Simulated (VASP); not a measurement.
Input of a VASP 6.6.1 run:

File INCAR:

```
SYSTEM = AlN
  PREC = Accurate
  ENCUT = 600
  EDIFF = 1E-8
  ISMEAR = 0
  SIGMA = 0.01
  LREAL = .FALSE.
  LASPH = .TRUE.
  NELM = 60
  ALGO = Normal
  ISIF = 3
  LWAVE = .FALSE.
  LCHARG = .FALSE.
  IBRION = 6
  NFREE = 2
  POTIM = 0.015
  NSW = 1
```

File KPOINTS:

```
Automatic mesh
0
G
  10 10 10
  0 0 0
```

POSCAR

```
AlN
1.0
    0.0000000000      2.1455757932      2.1455757932
    2.1455757932      0.0000000000      2.1455757932
    2.1455757932      2.1455757932      0.0000000000
Al N
1 1
Direct
    0.0000000000      0.0000000000      0.0000000000
    0.7500000000      0.7500000000      0.7500000000
```

Potentials or basis: VASP PAW LDA potentials, release 64 (Al, N).

Command:

```sh
$ cat potpaw_LDA.64/Al/POTCAR potpaw_LDA.64/N/POTCAR > POTCAR
$ mpirun -np 1 vasp_std > vasp.out
```

(1) Estimate the elastic constants C11, C12, C44.

(2) What does it give for the Voigt bulk modulus?

(3) What does it give for the highest phonon frequency at Γ, LO-TO splitting left out?

Results:

(1) 329, 202, 194 GPa.

(2) 244 GPa.

(3) 705 cm⁻¹.

Note on the elastic constants: the cell is under a pressure of 8.7 GPa, the mean of the first three numbers on OUTCAR's first "in kB" line. By the convention of its IBRION = 6 tables, VASP leaves the pressure out of the nine constants of the upper-left block (C11, C12, …, C33). The slopes of stress against strain, which give the moduli and decide stability, include it. So 8.7 GPa was added to those nine, and the others, such as C44, are unchanged. That makes C11 329 GPa in place of 321, and the Voigt bulk modulus 244 GPa in place of 235.

Caveat: the cell is under stress, which shifts elastic constants.

Run time: the LDA elastic-constant run behind this (2 atoms in its input) took 89 s on one MPI rank of Intel Xeon 6975P-C (Granite Rapids). The host was shared, so the time is rough.
